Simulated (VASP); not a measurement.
# CeCr2B2C (P4/mmm) in VASP: further runs, part 2 of 2

VASP 6.6.1. The steps go on from the part before.

### 4 Single point, r2SCAN

File POSCAR:

```
CeCr2B2C
1.0
    3.7628760000      0.0000000000      0.0000000000
    0.0000000000      3.7628760000      0.0000000000
    0.0000000000      0.0000000000      4.9562350000
Ce B Cr C
1 2 2 1
Direct
    0.0000000000      0.0000000000      0.0000000000
    0.5000000000      0.5000000000      0.2240000000
    0.5000000000      0.5000000000      0.7760000000
    0.0000000000      0.5000000000      0.5000000000
    0.5000000000      0.0000000000      0.5000000000
    0.0000000000      0.0000000000      0.5000000000
```

File INCAR.step1:

```
SYSTEM = CeCr2B2C
PREC     = Accurate       ! precision mode
ENCUT    = 520            ! plane-wave cutoff, eV
ISMEAR   = -1             ! smearing method
SIGMA    = 0.1            ! smearing width, eV
LREAL    = .FALSE.        ! projectors in reciprocal space
LASPH    = .TRUE.         ! aspherical terms in the spheres
NELM     = 100            ! most SCF steps
NBANDS   = 32             ! bands
GGA      = PE             ! functional
ALGO     = Normal         ! electronic algorithm
EDIFF    = 1E-4           ! SCF threshold, eV
LWAVE    = .TRUE.         ! write WAVECAR
LCHARG   = .FALSE.        ! write CHGCAR
```

File INCAR.step2:

```
SYSTEM = CeCr2B2C
PREC     = Accurate       ! precision mode
ENCUT    = 520            ! plane-wave cutoff, eV
EDIFF    = 1E-7           ! SCF threshold, eV
ISMEAR   = -1             ! smearing method
SIGMA    = 0.1            ! smearing width, eV
LREAL    = .FALSE.        ! projectors in reciprocal space
LASPH    = .TRUE.         ! aspherical terms in the spheres
NELM     = 100            ! most SCF steps
ALGO     = Normal         ! electronic algorithm
ISIF     = 2              ! what is computed and relaxed
LWAVE    = .FALSE.        ! write WAVECAR
LCHARG   = .TRUE.         ! write CHGCAR
METAGGA  = R2SCAN         ! meta-GGA
LMIXTAU  = .TRUE.       
LELF     = .TRUE.         ! ELF
LVHAR    = .TRUE.       
NBANDS   = 32             ! bands
ISTART   = 1
```

File KPOINTS:

```
Automatic mesh
0
G
  6 6 5
  0 0 0
```

Potentials or basis: VASP PAW PBE potentials, release 64 (Ce, B, Cr_pv, C).

Command:

```
$ cat potpaw_PBE.64/Ce/POTCAR potpaw_PBE.64/B/POTCAR potpaw_PBE.64/Cr_pv/POTCAR potpaw_PBE.64/C/POTCAR > POTCAR
$ cp INCAR.step1 INCAR
$ mpirun -np 1 vasp_std > vasp.out
$ cp INCAR.step2 INCAR
$ mpirun -np 1 vasp_std > vasp.out
```

OUTCAR:

```text
SYSTEM = CeCr2B2C
   PREC = Accurate
   ENCUT = 520
   EDIFF = 1E-7
   ISMEAR = -1
   LREAL = .FALSE.
   LASPH = .TRUE.
   NELM = 100
   ISIF = 2
   METAGGA = R2SCAN
   ISTART = 1

 ion  position               nearest neighbor table
   1  0.000  0.000  0.000-   6 2.48   6 2.48   4 3.11   4 3.11   5 3.11   5 3.11   4 3.11   4 3.11
                             5 3.11   5 3.11
   2  0.500  0.500  0.224-   4 2.33   5 2.33   5 2.33   4 2.33
   3  0.500  0.500  0.776-   4 2.33   5 2.33   5 2.33   4 2.33
   4  0.000  0.500  0.500-   6 1.88   6 1.88   2 2.33   3 2.33   2 2.33   3 2.33   5 2.66   5 2.66
                             5 2.66   5 2.66   1 3.11   1 3.11   1 3.11   1 3.11
   5  0.500  0.000  0.500-   6 1.88   6 1.88   2 2.33   2 2.33   3 2.33   3 2.33   4 2.66   4 2.66
                             4 2.66   4 2.66   1 3.11   1 3.11   1 3.11   1 3.11
   6  0.000  0.000  0.500-   4 1.88   5 1.88   4 1.88   5 1.88   1 2.48   1 2.48

  LATTYP: Found a simple tetragonal cell.
 ALAT       =     3.7628760000
 C/A-ratio  =     1.3171401343

  Lattice vectors:

 A1 = (   3.7628760000,   0.0000000000,   0.0000000000)
 A2 = (   0.0000000000,   3.7628760000,   0.0000000000)
 A3 = (   0.0000000000,   0.0000000000,   4.9562350000)

Analysis of symmetry for initial positions (statically):
=====================================================================
 Subroutine PRICEL returns:
 Original cell was already a primitive cell.

 Routine SETGRP: Setting up the symmetry group for a
 simple tetragonal supercell.

 Subroutine GETGRP returns: Found 16 space group operations
 (whereof 16 operations were pure point group operations)
 out of a pool of 16 trial point group operations.

The static configuration has the point symmetry D_4h.

Analysis of symmetry for dynamics (positions and initial velocities):
=====================================================================
 Subroutine PRICEL returns:
 Original cell was already a primitive cell.

 Routine SETGRP: Setting up the symmetry group for a
 simple tetragonal supercell.

 Subroutine GETGRP returns: Found 16 space group operations
 (whereof 16 operations were pure point group operations)
 out of a pool of 16 trial point group operations.

[... 134 lines left out ...]
   LHFCALC =     F    Hartree Fock is set to
   AEXX    =    0.0000 exact exchange contribution
   IVDW    =     0    specifies the selected vdW correction
   LEPSILON=     F    determine dielectric tensor
   LRPA    =     F    only Hartree local field effects (RPA)
 non-spin polarized calculation
  energy-cutoff  :      520.00
  volume of cell :       70.18
 maximum number of plane-waves:      1908
 NGX is ok and might be reduce to    28
   NGX = 13   NGY = 13   NGZ = 19

 number of electron      45.9999995 magnetization

 Free energy of the ion-electron system (eV)
  ---------------------------------------------------
  ext. energy  EPLUGINS =         0.00000000
  ---------------------------------------------------
  free energy    TOTEN  =       -86.23250907 eV

  energy without entropy =      -86.06953157  energy(sigma->0) =      -86.15102032

 E-fermi :   8.8549     XC(G=0): -13.3405

 val. band max:        8.8537672273   @ k =   0.1667   0.1667   0.4000
 cond. band min:       8.8549910348   @ k =   0.5000   0.1667   0.2000
 fundamental gap:      0.0012238076
 Fermi energy:         8.8548725947

 k-point     1 :       0.0000    0.0000    0.0000
  band No.  band energies     occupation
      1     -36.0549      2.00000
      2     -36.0549      2.00000
      3     -35.7285      2.00000
      4     -35.6478      2.00000
      5     -35.5698      2.00000
      6     -35.5698      2.00000
[... 829 lines left out ...]
     31      10.2154      0.00000
     32      10.8178      0.00000

 [... further k-points ...]

------------------------ aborting loop because EDIFF is reached ----------------------------------------

  FORCE on cell =-STRESS in cart. coord.  units (eV):
  Direction    XX          YY          ZZ          XY          YZ          ZX
  --------------------------------------------------------------------------------------
  -------------------------------------------------------------------------------------
  Total       -0.4541989     -0.4541989      0.3179300      0.0000000      0.0000000     -0.0000000
  in kB      -10.3696714    -10.3696714      7.2585588      0.0000000      0.0000000     -0.0000000
  external PRESSURE =      -4.4935947 kB  Pullay stress =       0.0000000 kB

 VOLUME and BASIS-vectors are now :
 -----------------------------------------------------------------------------
  energy-cutoff  :      520.00
  volume of cell :       70.18
      direct lattice vectors                 reciprocal lattice vectors
     3.762876000  0.000000000  0.000000000     0.265754173  0.000000000  0.000000000
     0.000000000  3.762876000  0.000000000     0.000000000  0.265754173  0.000000000
     0.000000000  0.000000000  4.956235000     0.000000000  0.000000000  0.201766058

 POSITION                                       TOTAL-FORCE (eV/Angst)
 -----------------------------------------------------------------------------------
      0.00000      0.00000      0.00000        -0.000000     -0.000000      0.000000
      1.88144      1.88144      1.11020        -0.000000      0.000000     -0.225656
      1.88144      1.88144      3.84604         0.000000      0.000000      0.225656
      0.00000      1.88144      2.47812        -0.000000     -0.000000      0.000000
      1.88144      0.00000      2.47812        -0.000000     -0.000000      0.000000
      0.00000      0.00000      2.47812        -0.000000     -0.000000      0.000000
 -----------------------------------------------------------------------------------
    total drift:                                0.000000      0.000000      0.000000

  FREE ENERGIE OF THE ION-ELECTRON SYSTEM (eV)
  ---------------------------------------------------
  free  energy   TOTEN  =       -86.2325090727 eV

  energy  without entropy=      -86.0695315715  energy(sigma->0) =      -86.15102032
```

OUTCAR.step1:

```text
SYSTEM = CeCr2B2C
   PREC = Accurate
   ENCUT = 520
   ISMEAR = -1
   LREAL = .FALSE.
   LASPH = .TRUE.
[... 1080 lines left out ...]
      0.00000      1.88144      2.47812         0.000000      0.000000     -0.000000
      1.88144      0.00000      2.47812         0.000000      0.000000     -0.000000
      0.00000      0.00000      2.47812         0.000000      0.000000     -0.000000
 -----------------------------------------------------------------------------------
    total drift:                                0.000000     -0.000000      0.000000

  FREE ENERGIE OF THE ION-ELECTRON SYSTEM (eV)
  ---------------------------------------------------
  free  energy   TOTEN  =       -48.6636340528 eV

  energy  without entropy=      -48.4862323537  energy(sigma->0) =      -48.57493320
```

Wall time 7.7 min (1 thread of AMD EPYC 7R43 (Zen 3), shared host); peak memory 0.2 GiB.

What came out:

```yaml
Free_energy: -86.2325 eV
Pressure: -0.4 GPa
Largest_force: 0.226 eV/Å
Band_gap_on_the_k_mesh: zero (bands 23 and 24 overlap by 0.44 eV)
```

Forces in eV/Å, atoms in the order of the input:
```
Ce   0.000  0.000  0.000
B    0.000  0.000 -0.226
B    0.000  0.000  0.226
Cr   0.000  0.000  0.000
Cr   0.000  0.000  0.000
C    0.000  0.000  0.000
```

Stress tensor (GPa, compression positive):
```
-1.04  0.00  0.00
 0.00 -1.04  0.00
 0.00  0.00  0.73
```

Levels at points of the mesh, in eV from the Fermi level:
```tsv
k point	band 21	band 22	band 23	band 24	band 25	band 26
(0.00, 0.00, 0.00)	-0.86	-0.26	0.22	0.22	0.37	0.37
(0.50, 0.00, 0.00)	-1.15	-0.25	-0.15	0.05	0.64	0.83
(0.50, 0.50, 0.00)	-1.86	-0.47	-0.47	0.52	0.93	0.93
```

Caveat: the PAW data sets were made with another functional, which shifts forces and pressure a little; spin-orbit coupling is left out, which moves the levels of the heavy elements; the run has no spin polarisation; semilocal functionals describe open f shells poorly, which spoils levels, moments and volumes.

### 5 Single point, r2SCAN

POSCAR is that of step 4.

File INCAR.step1:

```
  PREC = Accurate
  ENCUT = 520
  ISMEAR = -1
  SIGMA = 0.1
  LREAL = F
  LASPH = T
  NELM = 60
  NBANDS = 32
  GGA = PE
  ALGO = Normal
  EDIFF = 1E-4
  LWAVE = T
  LCHARG = F
```

File INCAR.step2:

```
  PREC = Accurate
  ENCUT = 520
  EDIFF = 1E-6
  ISMEAR = -1
  SIGMA = 0.1
  LREAL = F
  LASPH = T
  NELM = 60
  ALGO = Normal
  ISIF = 2
  LWAVE = F
  LCHARG = F
  METAGGA = R2SCAN
  LMIXTAU = T
  NBANDS = 32
  ISTART = 1
```

File KPOINTS:

```
Automatic mesh
0
Gamma
  6 6 5
```

Potentials or basis: VASP PAW PBE potentials, release 64 (Ce, B, Cr_pv, C).

Command:

```
$ cat potpaw_PBE.64/Ce/POTCAR potpaw_PBE.64/B/POTCAR potpaw_PBE.64/Cr_pv/POTCAR potpaw_PBE.64/C/POTCAR > POTCAR
$ cp INCAR.step1 INCAR
$ mpirun -np 1 vasp_std > vasp.out
$ cp INCAR.step2 INCAR
$ mpirun -np 1 vasp_std > vasp.out
```

OUTCAR:

```text
PREC = Accurate
   ENCUT = 520
   EDIFF = 1E-6
   ISMEAR = -1
   LREAL = F
   LASPH = T
   NELM = 60
   ISIF = 2
   METAGGA = R2SCAN
   ISTART = 1

 ion  position               nearest neighbor table
   1  0.000  0.000  0.000-   6 2.48   6 2.48   4 3.11   4 3.11   5 3.11   5 3.11   4 3.11   4 3.11
                             5 3.11   5 3.11
   2  0.500  0.500  0.224-   4 2.33   5 2.33   5 2.33   4 2.33
   3  0.500  0.500  0.776-   4 2.33   5 2.33   5 2.33   4 2.33
   4  0.000  0.500  0.500-   6 1.88   6 1.88   2 2.33   3 2.33   2 2.33   3 2.33   5 2.66   5 2.66
                             5 2.66   5 2.66   1 3.11   1 3.11   1 3.11   1 3.11
   5  0.500  0.000  0.500-   6 1.88   6 1.88   2 2.33   2 2.33   3 2.33   3 2.33   4 2.66   4 2.66
                             4 2.66   4 2.66   1 3.11   1 3.11   1 3.11   1 3.11
   6  0.000  0.000  0.500-   4 1.88   5 1.88   4 1.88   5 1.88   1 2.48   1 2.48

  LATTYP: Found a simple tetragonal cell.
 ALAT       =     3.7628760000
 C/A-ratio  =     1.3171401343

  Lattice vectors:

 A1 = (   3.7628760000,   0.0000000000,   0.0000000000)
 A2 = (   0.0000000000,   3.7628760000,   0.0000000000)
 A3 = (   0.0000000000,   0.0000000000,   4.9562350000)

Analysis of symmetry for initial positions (statically):
=====================================================================
 Subroutine PRICEL returns:
 Original cell was already a primitive cell.

 Routine SETGRP: Setting up the symmetry group for a
 simple tetragonal supercell.

 Subroutine GETGRP returns: Found 16 space group operations
 (whereof 16 operations were pure point group operations)
 out of a pool of 16 trial point group operations.

The static configuration has the point symmetry D_4h.

Analysis of symmetry for dynamics (positions and initial velocities):
=====================================================================
 Subroutine PRICEL returns:
[... 138 lines left out ...]
  volume/ion in A,a.u.               =      11.70        78.93
  Fermi-wavevector in a.u.,A,eV,Ry     =   1.422100  2.687380 27.516002  2.022369
  Thomas-Fermi vector in A             =   2.542840
   LORBIT       =      0    0 simple, 1 ext, 2 COOP (PROOUT), +10 PAW based schemes
   METAGGA = R2SCAN    functional components
   LHFCALC =     F    Hartree Fock is set to
   AEXX    =    0.0000 exact exchange contribution
   IVDW    =     0    specifies the selected vdW correction
   LEPSILON=     F    determine dielectric tensor
   LRPA    =     F    only Hartree local field effects (RPA)
 non-spin polarized calculation
  energy-cutoff  :      520.00
  volume of cell :       70.18
 maximum number of plane-waves:      1908
 NGX is ok and might be reduce to    28
   NGX = 13   NGY = 13   NGZ = 19

 number of electron      45.9999995 magnetization

 Free energy of the ion-electron system (eV)
  ---------------------------------------------------
  ext. energy  EPLUGINS =         0.00000000
  ---------------------------------------------------
  free energy    TOTEN  =       -86.23250796 eV

  energy without entropy =      -86.06954795  energy(sigma->0) =      -86.15102796

 E-fermi :   8.8550     XC(G=0): -13.3404

 val. band max:        8.8539550796   @ k =   0.1667   0.1667   0.4000
 cond. band min:       8.8552019139   @ k =   0.5000   0.1667   0.2000
 fundamental gap:      0.0012468343
 Fermi energy:         8.8550462917

 k-point     1 :       0.0000    0.0000    0.0000
  band No.  band energies     occupation
      1     -36.0550      2.00000
      2     -36.0550      2.00000
      3     -35.7284      2.00000
      4     -35.6477      2.00000
      5     -35.5697      2.00000
      6     -35.5697      2.00000
[... 829 lines left out ...]
     31      10.2159      0.00000
     32      10.8180      0.00000

 [... further k-points ...]

------------------------ aborting loop because EDIFF is reached ----------------------------------------

  FORCE on cell =-STRESS in cart. coord.  units (eV):
  Direction    XX          YY          ZZ          XY          YZ          ZX
  --------------------------------------------------------------------------------------
  -------------------------------------------------------------------------------------
  Total       -0.4532766     -0.4532766      0.3212863      0.0000000      0.0000000      0.0000000
  in kB      -10.3486144    -10.3486144      7.3351842      0.0000000      0.0000000      0.0000000
  external PRESSURE =      -4.4540149 kB  Pullay stress =       0.0000000 kB

 VOLUME and BASIS-vectors are now :
 -----------------------------------------------------------------------------
  energy-cutoff  :      520.00
  volume of cell :       70.18
      direct lattice vectors                 reciprocal lattice vectors
     3.762876000  0.000000000  0.000000000     0.265754173  0.000000000  0.000000000
     0.000000000  3.762876000  0.000000000     0.000000000  0.265754173  0.000000000
     0.000000000  0.000000000  4.956235000     0.000000000  0.000000000  0.201766058

 POSITION                                       TOTAL-FORCE (eV/Angst)
 -----------------------------------------------------------------------------------
      0.00000      0.00000      0.00000         0.000000      0.000000      0.000000
      1.88144      1.88144      1.11020         0.000000      0.000000     -0.225525
      1.88144      1.88144      3.84604        -0.000000     -0.000000      0.225525
      0.00000      1.88144      2.47812         0.000000      0.000000      0.000000
      1.88144      0.00000      2.47812         0.000000      0.000000      0.000000
      0.00000      0.00000      2.47812         0.000000      0.000000      0.000000
 -----------------------------------------------------------------------------------
    total drift:                                0.000000     -0.000000      0.000000

  FREE ENERGIE OF THE ION-ELECTRON SYSTEM (eV)
  ---------------------------------------------------
  free  energy   TOTEN  =       -86.2325079603 eV

  energy  without entropy=      -86.0695479502  energy(sigma->0) =      -86.15102796
```

OUTCAR.step1:

```text
PREC = Accurate
   ENCUT = 520
   ISMEAR = -1
   LREAL = F
   LASPH = T
[... 1079 lines left out ...]
      1.88144      1.88144      3.84604         0.000000     -0.000000      0.311440
      0.00000      1.88144      2.47812         0.000000      0.000000      0.000000
      1.88144      0.00000      2.47812         0.000000      0.000000      0.000000
      0.00000      0.00000      2.47812         0.000000      0.000000      0.000000
 -----------------------------------------------------------------------------------
    total drift:                                0.000000     -0.000000      0.000000

  FREE ENERGIE OF THE ION-ELECTRON SYSTEM (eV)
  ---------------------------------------------------
  free  energy   TOTEN  =       -48.6636340534 eV

  energy  without entropy=      -48.4862323542  energy(sigma->0) =      -48.57493320
```

OSZICAR.step1:

```text
N       E                     dE             d eps       ncg     rms          rms(c)
DAV:   1     0.465487137867E+03    0.46549E+03   -0.22815E+04  1976   0.182E+03
DAV:   2     0.711045678064E+01   -0.45838E+03   -0.43001E+03  2032   0.442E+02
DAV:   3    -0.584785549123E+02   -0.65589E+02   -0.62021E+02  2656   0.155E+02
DAV:   4    -0.616710165405E+02   -0.31925E+01   -0.31011E+01  2648   0.345E+01
DAV:   5    -0.619064400374E+02   -0.23542E+00   -0.23480E+00  3376   0.797E+00    0.414E+01
DAV:   6    -0.792667624721E+02   -0.17360E+02   -0.42391E+02  2856   0.108E+02    0.557E+01
DAV:   7    -0.499386491975E+02    0.29328E+02   -0.24180E+02  2928   0.946E+01    0.293E+01
DAV:   8    -0.512791722676E+02   -0.13405E+01   -0.11326E+02  3072   0.705E+01    0.109E+01
DAV:   9    -0.507778010053E+02    0.50137E+00   -0.63170E+00  2872   0.159E+01    0.943E+00
DAV:  10    -0.489648913227E+02    0.18129E+01   -0.44284E+00  2856   0.131E+01    0.539E+00
DAV:  11    -0.486992180312E+02    0.26567E+00   -0.96731E-01  3496   0.570E+00    0.229E+00
DAV:  12    -0.486654679969E+02    0.33750E-01   -0.12610E-01  2944   0.244E+00    0.183E+00
DAV:  13    -0.486655970969E+02   -0.12910E-03   -0.18853E-02  3352   0.510E-01    0.153E+00
DAV:  14    -0.487297030966E+02   -0.64106E-01   -0.14579E-01  2672   0.292E+00    0.344E+00
DAV:  15    -0.486664380787E+02    0.63265E-01   -0.20598E-01  2968   0.356E+00    0.674E-01
DAV:  16    -0.486637029068E+02    0.27352E-02   -0.99130E-03  3224   0.786E-01    0.146E-01
DAV:  17    -0.486635986781E+02    0.10423E-03   -0.25641E-03  2792   0.259E-01    0.864E-02
DAV:  18    -0.486636340534E+02   -0.35375E-04   -0.69395E-04  2144   0.156E-01
   1 F= -.48663634E+02 E0= -.48574933E+02  d E =-.177402E+00
```

Wall time 9 min (1 thread of Intel Xeon 8259CL, shared host); peak memory 0.24 GiB.

Results:

```
Free energy            : -86.2325 eV
Pressure               : -0.4 GPa
Largest force          : 0.226 eV/Å
Band gap on the k mesh : zero (bands 23 and 24 overlap by 0.44 eV)
```

Forces in eV/Å, atoms in the order of the input:
```
Ce   0.000  0.000  0.000
B    0.000  0.000 -0.226
B    0.000  0.000  0.226
Cr   0.000  0.000  0.000
Cr   0.000  0.000  0.000
C    0.000  0.000  0.000
```

Caveat: the PAW data sets were made with another functional, which shifts forces and pressure a little; spin-orbit coupling is left out, which moves the levels of the heavy elements; the run has no spin polarisation; semilocal functionals describe open f shells poorly, which spoils levels, moments and volumes. Spin polarisation is off, so any magnetic state and its effect on volume and gap are missing.

### 6 The runs side by side

```tsv
k mesh	gap on the mesh (eV)	pressure (GPa)	largest force (eV/Å)
5 × 5 × 4	none	-0.5	0.20
5 × 5 × 4, shifted	none	-0.5	0.27
6 × 6 × 5	none	-0.4	0.23
```

Alike in all rows: task single point; level r2SCAN; potentials or basis VASP PAW PBE potentials, release 64 (Ce, B, Cr_pv, C); no spin polarisation; cell as given; cutoff (eV) 520; smearing fermi-dirac 0.1 eV.

Caveats: the PAW data sets were made with another functional, which shifts forces and pressure a little; spin-orbit coupling is left out, which moves the levels of the heavy elements; the run has no spin polarisation; semilocal functionals describe open f shells poorly, which spoils levels, moments and volumes.

Absolute energies hang on the potentials; compare differences alone.
